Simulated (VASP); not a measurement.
Set up this calculation in VASP 6.6.1, as the native input.

| Quantity | Value |
| --- | --- |
| Task | single point |
| Functional | PBE |
| Potentials or basis | VASP PAW PBE potentials, release 64 (Ra_sv, Br) |
| Cutoff | 520 eV |
| k mesh | 4 × 4 × 4 |
| Occupations | gaussian, width 0.05 eV |
| Spin | no spin polarisation |
| Dipole correction | no |
| Further INCAR settings | ALGO = Normal; EDIFF = 1e-06; NBANDS = 19 |

The structure of RaBr2 lies in POSCAR:

```
RaBr2
1.0
    0.0000000000      4.3819191912      4.3819191912
    4.3819191912      0.0000000000      4.3819191912
    4.3819191912      4.3819191912      0.0000000000
Ra Br
1 2
Direct
    0.0000000000      0.0000000000      0.0000000000
    0.2500000000      0.2500000000      0.2500000000
    0.7500000000      0.7500000000      0.7500000000
```

These files were run (other wordings do the same):

INCAR

```
  ALGO = Normal
  EDIFF = 1E-6
  ENCUT = 520
  GGA = PE
  ISIF = 2
  ISMEAR = 0
  LASPH = T
  LCHARG = T
  LELF = T
  LREAL = F
  LVHAR = T
  LWAVE = F
  NBANDS = 19
  NELM = 100
  PREC = Accurate
  SIGMA = 0.05
```

KPOINTS

```
k-points
0
Gamma
  4 4 4
```

Potentials or basis: VASP PAW PBE potentials, release 64 (Ra_sv, Br).

Launch:

```bash
$ cat potpaw_PBE.64/Ra_sv/POTCAR potpaw_PBE.64/Br/POTCAR > POTCAR
$ mpirun -np 1 vasp_std > vasp.out
```

Results of the run:

```yaml
Pressure: -3.4 GPa
Band_gap_on_the_k_mesh: 3.43 eV (least direct gap 3.55 eV)
```

Caveat: the cell stands under tension; spin-orbit coupling is left out, which moves the levels of the heavy elements.

It took 23 s on 1 thread of Intel(R) Xeon(R) 6975P-C (Granite Rapids) (shared host), peak memory 0.32 GiB.
